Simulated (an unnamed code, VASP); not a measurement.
**Two plane-wave programs on LaGdO2**

```
CELL_PARAMETERS angstrom
-2.39519 2.39519 4.15043
2.39519 -2.39519 4.15043
2.39519 2.39519 -4.15043
ATOMIC_POSITIONS crystal
La 0.00000 0.00000 0.00000
Gd 0.50000 0.50000 0.00000
O 0.50000 0.00000 0.50000
O 0.00000 0.50000 0.50000
```

Alike in both runs: functional PBE; k mesh 4 × 4 × 4; occupations gaussian, width 0.1 eV; collinear spin.

The unnamed code relaxed the structure, and its values are those at the end. VASP's run is a single point on that final structure, the one shown.

|  | VASP | unnamed code |
| --- | --- | --- |
| version | VASP 6.6.1 | unnamed code |
| potentials or method | VASP PAW PBE potentials, release 64 (La, Gd, O) | scalar-relativistic, plane waves, PAW |
| plane-wave cutoff (eV) | 520 | 420 |
| valence electrons in the cell | 41 | 41 |

|  | VASP | unnamed code | unnamed code less VASP |
| --- | --- | --- | --- |
| gap on the k mesh at the Fermi level (eV) | none | none | - |
| pressure (GPa) | -0.2 | 0.0 | +0.11 |
| net moment per atom (μB) | 1.81 | 1.81 | -0.001 |
| size of the moment on the site where the two differ most (μB) | 0.06 | 0.03 | -0.025 |

Site moments also hang on the region over which each program counts them. A gap of «none» marks a metal or a gap that the smearing closes.

The k mesh is coarse, so the values compare programs but aren't converged. Spin-orbit coupling is off throughout.

How long it took:

- unnamed code: 48 s of wall time on 1 thread of an Intel Xeon 6975P-C (Granite Rapids), started by `dft run input.yaml --threads 1 --pin off --max-ram 2560MiB --backend cpu --events-out ev --progress --plain --runs-dir out`.

Each time is that of a single run on a host shared with other jobs, which can slow it. The unnamed code's time covers its whole relaxation, of 15 steps. The unnamed code was a development build.
